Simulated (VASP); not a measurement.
Runs of VASP 6.6.1 on Pb. The structure is that of space group Fm-3m (No. 225), or close to it. The cells are those of the table. 

```tsv
cell	k mesh	smearing	gap on the mesh (eV)	pressure (GPa)
a = 3.558 Å, angles 60.0°, 1 atom	14 × 14 × 14	gaussian 0.1 eV	none	(b)
a = 3.591 Å, angles 60.0°, 1 atom	14 × 14 × 14	gaussian 0.1 eV	none	-3.4
a = 3.500 Å, angles 60.0°, 1 atom	6 × 6 × 6	gaussian 0.1 eV	none	0.3
a = 3.466 Å, angles 60.0°, 1 atom	16 × 16 × 16	fermi-dirac 0.15 eV	none	0.9
a = 3.418 Å, angles 60.0°, 1 atom	14 × 14 × 14	gaussian 0.1 eV	none	(a)
a = 3.491 Å, angles 60.0°, 1 atom	14 × 14 × 14	fermi-dirac 0.15 eV	none	-0.1
```

Alike in all rows: task single point; level PBEsol; potentials or basis VASP PAW PBE potentials, release 64 (Pb_d); no spin polarisation; cutoff (eV) 500.

Problem. Estimate the missing entries.

Solution. (a) 3.4; (b) -2.5.

Caveats: some runs use coarse meshes; the PAW data sets were made with another functional, which shifts forces and pressure a little; spin-orbit coupling is left out, which moves the levels of the heavy elements; the cell stands under tension (at least some runs); the cell stands under pressure (at least some runs).

A k mesh can miss the band edges, and the runs leave out spin-orbit coupling on Pb.

A gap of «none» marks levels without a gap at the run's occupations.

Time and hardware: 6 timed runs behind this (PBEsol single point) took 7.5 to 52 s of wall time each (median 44 s), on one MPI rank of Intel Xeon (Emerald Rapids) or Intel Xeon 8481C. Launch command: `mpirun -np 1 vasp_std > vasp.out`. The hosts were shared, so the times are rough.
